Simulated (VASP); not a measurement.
HPt16 (a cell with a defect): single point with PBEsol

System: HPt16 (a cell with a defect).

```
CELL_PARAMETERS angstrom
-3.96955 3.96955 3.96955
3.96955 -3.96955 3.96955
3.96955 3.96955 -3.96955
ATOMIC_POSITIONS crystal
Pt 0.99959 0.98524 0.99979
Pt 0.99961 0.24949 0.73557
Pt 0.99961 0.50096 0.49849
Pt 0.99963 0.74820 0.25128
Pt 0.24684 0.99804 0.74833
Pt 0.25107 0.24950 0.49849
Pt 0.26383 0.51370 0.26400
Pt 0.25108 0.74819 0.99979
Pt 0.50091 0.00226 0.50110
Pt 0.49829 0.24948 0.25125
Pt 0.49831 0.50098 0.99978
Pt 0.50091 0.75080 0.75255
Pt 0.74814 0.99803 0.24702
Pt 0.73538 0.24951 0.99981
Pt 0.74814 0.49671 0.74832
Pt 0.75237 0.75079 0.50109
H 0.99956 0.24942 0.99977
```

| Item | Value |
| --- | --- |
| Program | VASP 6.6.1 |
| Task | single point |
| Functional | PBEsol |
| Potentials or basis | VASP PAW PBE potentials, release 64 (Pt, H) |
| Cutoff | 400 eV |
| k mesh | 3 × 3 × 3 |
| Occupations | methfessel-paxton, width 0.1 eV |
| Spin | no spin polarisation |

| Property | Result |
| --- | --- |
| Pressure | -6.0 GPa |
| Largest force | 0.104 eV/Å |
| Band gap on the k mesh | zero (an odd number of electrons rules out a gap without spin polarisation) |

Forces in eV/Å, atoms in the order of the input:
```
Pt  -0.060  0.060 -0.060
Pt  -0.060 -0.060  0.060
Pt   0.009  0.001 -0.001
Pt   0.009 -0.001  0.001
Pt  -0.009  0.001  0.001
Pt   0.001  0.009 -0.001
Pt   0.060  0.060  0.060
Pt   0.001 -0.001  0.009
Pt  -0.001 -0.009 -0.001
Pt  -0.001  0.009  0.001
Pt  -0.001  0.001  0.009
Pt  -0.001 -0.001 -0.009
Pt   0.001  0.001 -0.009
Pt   0.060 -0.060 -0.060
Pt   0.001 -0.009  0.001
Pt  -0.009 -0.001 -0.001
H    0.000  0.000  0.001
```

Levels at points of the mesh, in eV from the Fermi level:
| k point | band 77 | band 78 | band 79 | band 80 | band 81 | band 82 | band 83 | band 84 | band 85 | band 86 |
| --- | --- | --- | --- | --- | --- | --- | --- | --- | --- | --- |
| (0.00, 0.00, 0.00) | 0.37 | 0.37 | 0.44 | 0.44 | 0.44 | 0.66 | 1.57 | 1.57 | 1.64 | 1.64 |

Wall time 12 min on 1 thread of Oxide Virtual Turin-like Processor, on a shared host, peak memory 0.37 GiB.

Caveat: the k points lie up to 0.37 Å⁻¹ apart, too coarse for converged energies and pressures of a metal; the PAW data sets were made with another functional, which shifts forces and pressure a little; spin-orbit coupling is left out, which moves the levels of the heavy elements.
